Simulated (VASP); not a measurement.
# Mo in VASP: single point with PBE

Aim: the single point of Mo with PBE.

Everything below comes from runs of VASP 6.6.1. Logs are shortened: lines on timing, memory, paths and dates and some standing lists are left out, and cuts for length are marked.

### Step 1. The cell of the first run

The cell holds a slab with vacuum, 4 atoms: a = 3.126 Å, b = 3.126 Å, c = 25.620 Å, α = 90.00°, β = 90.00°, γ = 90.00°.

### Step 2. Single point, PBE

File INCAR:

```
SYSTEM = Mo
PREC = Accurate ; ENCUT = 400
EDIFF = 1E-6 ; ISMEAR = 1
SIGMA = 0.1 ; LREAL = .False.
LASPH = .True. ; NELM = 120
ALGO = Normal ; ISIF = 2
LWAVE = .False. ; LCHARG = .True.
LDIPOL = .True. ; IDIPOL = 3
DIPOL = 0.5 0.5 0.663 ; GGA = PE
LELF = .True. ; LVHAR = .True.
LVACPOTAV = .True. ; NBANDS = 36
GGA_COMPAT = .False. ; NELMDL = -8
```

File KPOINTS:

```
Automatic mesh
0
Gamma
  12 12 1
  0 0 0
```

File POSCAR:

```
Mo
1.0
    3.1264326107      0.0000000000      0.0000000000
    0.0000000000      3.1264326107      0.0000000000
    0.0000000000      0.0000000000     25.6202568942
Mo
4
Direct
    0.0000000000      0.0000000000      0.5756601652
    0.5000000000      0.5000000000      0.6294703069
    1.0000000000      0.0000000000      0.6966036613
    0.5000000000      0.5000000000      0.7504136113
```

Potentials or basis: VASP PAW PBE potentials, release 64 (Mo_sv).

Run with:

```bash
$ cat potpaw_PBE.64/Mo_sv/POTCAR > POTCAR
$ mpirun -np 1 vasp_std > vasp.out
```

OUTCAR:

```text
SYSTEM = Mo
   PREC = Accurate
   ENCUT = 400
   EDIFF = 1E-6
   ISMEAR = 1
   LREAL = .False.
   LASPH = .True.
   NELM = 120
   ISIF = 2
   GGA = PE
   NELMDL = -8

 ion  position               nearest neighbor table
   1  0.000  0.000  0.576-   2 2.61   2 2.61   2 2.61   2 2.61   3 3.10
   2  0.500  0.500  0.629-   1 2.61   1 2.61   1 2.61   1 2.61   3 2.80   3 2.80   3 2.80   3 2.80
                             4 3.10
   3  0.000  0.000  0.697-   4 2.61   4 2.61   4 2.61   4 2.61   2 2.80   2 2.80   2 2.80   2 2.80
                             1 3.10
   4  0.500  0.500  0.750-   3 2.61   3 2.61   3 2.61   3 2.61   2 3.10

  LATTYP: Found a simple tetragonal cell.
 ALAT       =     3.1264326107
 C/A-ratio  =     8.1947254537

  Lattice vectors:

 A1 = (   3.1264326107,   0.0000000000,   0.0000000000)
 A2 = (   0.0000000000,   3.1264326107,   0.0000000000)
 A3 = (   0.0000000000,   0.0000000000,  25.6202568942)

Analysis of symmetry for initial positions (statically):
=====================================================================
 Subroutine PRICEL returns:
 Original cell was already a primitive cell.

 Routine SETGRP: Setting up the symmetry group for a
 simple tetragonal supercell.

 Subroutine GETGRP returns: Found 16 space group operations
 (whereof  8 operations were pure point group operations)
 out of a pool of 16 trial point group operations.

The static configuration has the point symmetry C_4v.
 The point group associated with its full space group is D_4h.

Analysis of symmetry for dynamics (positions and initial velocities):
=====================================================================
 Subroutine PRICEL returns:
 Original cell was already a primitive cell.

 Routine SETGRP: Setting up the symmetry group for a
 simple tetragonal supercell.

 Subroutine GETGRP returns: Found 16 space group operations
 (whereof  8 operations were pure point group operations)
 out of a pool of 16 trial point group operations.

The dynamic configuration has the point symmetry C_4v.
 The point group associated with its full space group is D_4h.

 Subroutine INISYM returns: Found 16 space group operations
 (whereof  8 operations are pure point group operations),
 and found     1 'primitive' translations

----------------------------------------------------------------------------------------

                                     Primitive cell

  volume of cell :     250.4273

  direct lattice vectors                    reciprocal lattice vectors
     3.126432611  0.000000000  0.000000000     0.319853368  0.000000000  0.000000000
     0.000000000  3.126432611  0.000000000     0.000000000  0.319853368  0.000000000
     0.000000000  0.000000000 25.620256894     0.000000000  0.000000000  0.039031615

  length of vectors
     3.126432611  3.126432611 25.620256894     0.319853368  0.319853368  0.039031615

  position of ions in fractional coordinates (direct lattice)
     0.000000000  0.000000000  0.575660165
     0.500000000  0.500000000  0.629470307
     0.000000000  0.000000000  0.696603661
     0.500000000  0.500000000  0.750413611

  ion indices of the primitive-cell ions
   primitive index   ion index
                 1           1
                 2           2
                 3           3
                 4           4

----------------------------------------------------------------------------------------

 KPOINTS: Automatic mesh

Automatic generation of k-mesh.
 Grid dimensions read from file:
 generate k-points for:   12   12    1

 Generating k-lattice:

  Cartesian coordinates                     Fractional coordinates (reciprocal lattice)
     0.026654447  0.000000000  0.000000000     0.083333333  0.000000000  0.000000000
     0.000000000  0.026654447  0.000000000     0.000000000  0.083333333  0.000000000
     0.000000000  0.000000000  0.039031615     0.000000000  0.000000000  1.000000000

  Length of vectors
     0.026654447  0.026654447  0.039031615

  Shift w.r.t. Gamma in fractional coordinates (k-lattice)
     0.000000000  0.000000000  0.000000000

 Subroutine IBZKPT returns following result:
 ===========================================

 Found     28 irreducible k-points:

 Following reciprocal coordinates:
            Coordinates               Weight
  0.000000  0.000000  0.000000      1.000000
  0.083333  0.000000  0.000000      4.000000
  0.166667  0.000000  0.000000      4.000000
  0.250000  0.000000  0.000000      4.000000
  0.333333  0.000000  0.000000      4.000000
  0.416667  0.000000  0.000000      4.000000
[... 16 lines left out ...]
  0.333333  0.333333  0.000000      4.000000
  0.416667  0.333333  0.000000      8.000000
 [... further k-points ...]
   k-points           NKPTS =     28   k-points in BZ     NKDIM =     28   number of bands    NBANDS=     36
   number of dos      NEDOS =    301   number of ions     NIONS =      4
   total plane-waves  NPLWV =  67200
   dimension x,y,z NGX =    20 NGY =   20 NGZ =  168
   dimension x,y,z NGXF=    40 NGYF=   40 NGZF=  336
   ions per type =               4
   NGX,Y,Z   is equivalent  to a cutoff of  10.63, 10.63, 10.90 a.u.
   NGXF,Y,Z  is equivalent  to a cutoff of  21.27, 21.27, 21.80 a.u.
 SYSTEM =  Mo
   PREC   = accura    normal or accurate (medium, high low for compatibility)
   ISTART =      0    job   : 0-new  1-cont  2-samecut
   ICHARG =      2    charge: 1-file 2-atom 10-const
   ISPIN  =      1    spin polarized calculation?
   LNONCOLLINEAR =      F non collinear calculations
   LSORBIT =      F    spin-orbit coupling
   LASPH  =      T    aspherical Exc in radial PAW
   ENCUT  =  400.0 eV  29.40 Ry    5.42 a.u.   5.10  5.10 41.78*2*pi/ulx,y,z
   NELM   =    120;   NELMIN=  2; NELMDL= -8     # of ELM steps
   EDIFF  = 0.1E-05   stopping-criterion for ELM
   LREAL  =      F    real-space projection
   EDIFFG = 0.1E-04   stopping-criterion for IOM
   NSW    =      0    number of steps for IOM
   IBRION =     -1    ionic relax: 0-MD 1-quasi-New 2-CG
   NFREE  =      0    steps in history (QN), initial steepest desc. (CG)
   ISIF   =      2    stress and relaxation
   ISYM   =      2    0-nonsym 1-usesym 2-fastsym
   POTIM  = 0.5000    time-step for ionic-motion
   TEBEG  =    0.0;   TEEND  =   0.0 temperature during run
   PSTRESS=    0.0 pullay stress
   NELECT =      56.0000    total number of electrons
   NUPDOWN=      -1.0000    fix difference up-down
   EMIN   =  10.00;   EMAX   =-10.00  energy-range for DOS
   EFERMI =   0.00;   METHOD = LEGACY
   ISMEAR =     1;   SIGMA  =   0.10  broadening in eV -4-tet -1-fermi 0-gaus
   EFERMI_NEDOS =   21; number of points for ismear=-14 and -15
   IALGO  =     38    algorithm
   IMIX   =      4    mixing-type and parameters
     AMIX     =   0.40;   BMIX     =  1.00
     AMIX_MAG =   1.60;   BMIX_MAG =  1.00
  volume/ion in A,a.u.               =      62.61       422.49
  Fermi-wavevector in a.u.,A,eV,Ry     =   0.993673  1.877770 13.434211  0.987387
  Thomas-Fermi vector in A             =   2.125571
   LORBIT       =      0    0 simple, 1 ext, 2 COOP (PROOUT), +10 PAW based schemes
   GGA     = PE    functional components
   LHFCALC =     F    Hartree Fock is set to
   AEXX    =    0.0000 exact exchange contribution
   IVDW    =     0    specifies the selected vdW correction
   LEPSILON=     F    determine dielectric tensor
   LRPA    =     F    only Hartree local field effects (RPA)
 non-spin polarized calculation
 Methfessel and Paxton  Order N= 1 SIGMA  =   0.10
  energy-cutoff  :      400.00
  volume of cell :      250.43
 maximum number of plane-waves:      4600
   NGX = 11   NGY = 11   NGZ = 83

 dipolmoment           0.000000      0.000000     -0.000032 electrons x Angstroem

 number of electron      55.9999978 magnetization

 dipolmoment           0.000000      0.000000      0.000060 electrons x Angstroem

 Free energy of the ion-electron system (eV)
  ---------------------------------------------------
  ext. energy  EPLUGINS =         0.00000000
  ---------------------------------------------------
  free energy    TOTEN  =       -39.80454532 eV

  energy without entropy =      -39.80026086  energy(sigma->0) =      -39.80311717

 E-fermi :   0.2654     XC(G=0):  -4.1934

 val. band max:        0.2353124425   @ k =   0.0833   0.0000   0.0000
 cond. band min:       0.2686346783   @ k =   0.4167   0.1667   0.0000
 fundamental gap:      0.0333222358
 Fermi energy:         0.2653911495

 k-point     1 :       0.0000    0.0000    0.0000
  band No.  band energies     occupation
      1     -60.6032      2.00000
      2     -60.4609      2.00000
      3     -60.0762      2.00000
      4     -60.0505      2.00000
      5     -34.8710      2.00000
      6     -34.8189      2.00000
[... 28 lines left out ...]
     35       2.5274      0.00000
     36       3.3239      0.00000

 k-point     2 :       0.0833    0.0000    0.0000
  band No.  band energies     occupation
      1     -60.5948      2.00000
      2     -60.4559      2.00000
      3     -60.0789      2.00000
      4     -60.0555      2.00000
      5     -34.8933      2.00000
      6     -34.8701      2.00000
[... 28 lines left out ...]
     35       2.3250      0.00000
     36       2.8666      0.00000

 k-point     3 :       0.1667    0.0000    0.0000
  band No.  band energies     occupation
      1     -60.5708      2.00000
      2     -60.4421      2.00000
      3     -60.0868      2.00000
      4     -60.0698      2.00000
      5     -34.9640      2.00000
      6     -34.9625      2.00000
[... 28 lines left out ...]
     35       2.4006      0.00000
     36       2.7170      0.00000

 k-point     4 :       0.2500    0.0000    0.0000
  band No.  band energies     occupation
      1     -60.5343      2.00000
      2     -60.4233      2.00000
      3     -60.0994      2.00000
      4     -60.0913      2.00000
      5     -35.0629      2.00000
      6     -35.0564      2.00000
[... 28 lines left out ...]
     35       2.5839      0.00000
     36       2.7809      0.00000

 k-point     5 :       0.3333    0.0000    0.0000
  band No.  band energies     occupation
      1     -60.4905      2.00000
      2     -60.4061      2.00000
      3     -60.1155      2.00000
      4     -60.1150      2.00000
      5     -35.1517      2.00000
      6     -35.1368      2.00000
[... 655 lines left out ...]
 k-point    22 :       0.5000    0.2500    0.0000
  band No.  band energies     occupation
      1     -60.4020      2.00000
      2     -60.4019      2.00000
      3     -60.1275      2.00000
      4     -60.1269      2.00000
      5     -35.1456      2.00000
      6     -35.1454      2.00000
[... 28 lines left out ...]
     35       3.2505      0.00000
     36       3.2505      0.00000

 k-point    23 :       0.3333    0.3333    0.0000
  band No.  band energies     occupation
      1     -60.4322      2.00000
      2     -60.3867      2.00000
      3     -60.1210      2.00000
      4     -60.1177      2.00000
      5     -35.1590      2.00000
      6     -35.0427      2.00000
[... 28 lines left out ...]
     35       2.7340      0.00000
     36       3.1983      0.00000

 k-point    24 :       0.4167    0.3333    0.0000
  band No.  band energies     occupation
      1     -60.4116      2.00000
      2     -60.3875      2.00000
      3     -60.1219      2.00000
      4     -60.1197      2.00000
      5     -35.1943      2.00000
      6     -35.1300      2.00000
[... 28 lines left out ...]
     35       3.0007      0.00000
     36       3.2544      0.00000

 [... further k-points ...]

------------------------ aborting loop because EDIFF is reached ----------------------------------------

  FORCE on cell =-STRESS in cart. coord.  units (eV):
  Direction    XX          YY          ZZ          XY          YZ          ZX
  --------------------------------------------------------------------------------------
  -------------------------------------------------------------------------------------
  Total       -1.5478462     -1.5478462     -0.2414943      0.0000000      0.0000000      0.0000000
  in kB       -9.9027716     -9.9027716     -1.5450259      0.0000000      0.0000000      0.0000000
  external PRESSURE =      -7.1168564 kB  Pullay stress =       0.0000000 kB

 VOLUME and BASIS-vectors are now :
 -----------------------------------------------------------------------------
  energy-cutoff  :      400.00
  volume of cell :      250.43
      direct lattice vectors                 reciprocal lattice vectors
     3.126432611  0.000000000  0.000000000     0.319853368  0.000000000  0.000000000
     0.000000000  3.126432611  0.000000000     0.000000000  0.319853368  0.000000000
     0.000000000  0.000000000 25.620256894     0.000000000  0.000000000  0.039031615

 POSITION                                       TOTAL-FORCE (eV/Angst)
 -----------------------------------------------------------------------------------
      0.00000      0.00000     14.74856         0.000000      0.000000     -0.049123
      1.56322      1.56322     16.12719        -0.000000      0.000000      0.024826
      0.00000      0.00000     17.84716         0.000000     -0.000000     -0.024826
      1.56322      1.56322     19.22579         0.000000     -0.000000      0.049123
 -----------------------------------------------------------------------------------
    total drift:                                0.000000      0.000000      0.017186

  FREE ENERGIE OF THE ION-ELECTRON SYSTEM (eV)
  ---------------------------------------------------
  free  energy   TOTEN  =       -39.8045453221 eV

  energy  without entropy=      -39.8002608560  energy(sigma->0) =      -39.80311717

 vacuum level on the upper side and lower side of the slab         4.086         4.085
```

Wall time 3.6 min (1 thread of Intel Xeon (Emerald Rapids), shared host); peak memory 0.31 GiB.

Results:

| Property | Result |
| --- | --- |
| Free energy | -39.8045 eV |
| Largest force | 0.049 eV/Å |
| Band gap on the k mesh | zero (bands 28 and 29 overlap by 1.93 eV) |

Forces in eV/Å, atoms in the order of the input:
```
Mo   0.000  0.000 -0.049
Mo   0.000  0.000  0.025
Mo   0.000  0.000 -0.025
Mo   0.000  0.000  0.049
```

Levels at points of the mesh, in eV from the Fermi level:
```csv
k point,band 24,band 25,band 26,band 27,band 28,band 29,band 30,band 31,band 32,band 33
"(0.00, 0.00, 0.00)",-0.88,-0.81,-0.36,-0.21,-0.21,-0.08,0.09,0.12,1.03,1.03
"(0.50, 0.00, 0.00)",-2.07,-1.01,-1.01,-0.09,-0.09,1.11,1.11,1.59,1.59,2.73
"(0.50, 0.50, 0.00)",-2.03,-0.96,-0.96,1.64,1.64,1.75,1.75,2.40,2.40,2.76
```

The gap in the log of VASP goes by the Fermi energy; the results here count the filled bands.